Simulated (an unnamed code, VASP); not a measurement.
## HfC: VASP beside the unnamed code

```xyz
14
Lattice="3.2891 0.0000 0.0000 0.0000 4.6515 0.0000 0.0000 0.0000 24.8673" Properties=species:S:1:pos:R:3 pbc="T T T"
Hf    1.6446    0.0000    7.6413
Hf    0.0000    2.3257    9.1220
Hf    1.6446    0.0000   10.8271
Hf    0.0000    2.3257   12.4337
Hf    1.6446    0.0000   14.0402
Hf    0.0000    2.3257   15.7453
Hf    1.6446    0.0000   17.2260
C     1.6446    2.3257    7.5466
C     0.0000    0.0000    9.0759
C     1.6446    2.3257   10.7862
C     0.0000    0.0000   12.4337
C     1.6446    2.3257   14.0811
C     0.0000    0.0000   15.7914
C     1.6446    2.3257   17.3207
```

Alike in both runs: functional PBE; k mesh 11 × 8 × 1; occupations gaussian, width 0.1 eV; no spin polarisation.

The unnamed code relaxed the structure, and its values are those at the end. VASP's run is a single point on that final structure, the one shown.

|  | VASP | unnamed code |
| --- | --- | --- |
| version | VASP 6.6.1 | unnamed code |
| potentials or method | VASP PAW PBE potentials, release 64 (Hf_pv, C) | scalar-relativistic, plane waves, PAW |
| plane-wave cutoff (eV) | 520 | 420 |
| valence electrons in the cell | 98 | 210 |

VASP gave:

| Property | Result |
| --- | --- |
| gap on the k mesh at the Fermi level (eV) | none |
| rms of the force components (eV/Å) | 0.017 |

Which values does the unnamed code return?

gap on the k mesh at the Fermi level (eV): none; rms of the force components (eV/Å): 0.004.

A gap of «none» marks a metal or a gap that the smearing closes. With one functional, cell and mesh, what is left measures potentials, basis and numerics. VASP's potentials hold 98 valence electrons a cell and the unnamed code's 210, so a difference there can come from the potentials and not from the codes. The unnamed code's warnings: xc potential rough in thin density.

Spin-orbit coupling is off throughout.

Cost of the runs:

|  | VASP | unnamed code |
| --- | --- | --- |
| wall time | not given | 13 min |
| run on | 1 core | 2 threads |
| processor | Intel Xeon 6975P-C (Granite Rapids) | Arm Neoverse V1 |
| launch command | `mpirun -np 1 vasp_std > vasp.out` | `dft run input.yaml --threads 2 --pin off --max-ram 5632MiB --backend cpu --events-out ev --progress --plain --runs-dir out` |

Each time is that of a single run on a host shared with other jobs, which can slow it. The unnamed code's time covers its whole relaxation, of 5 steps. The unnamed code was a development build.
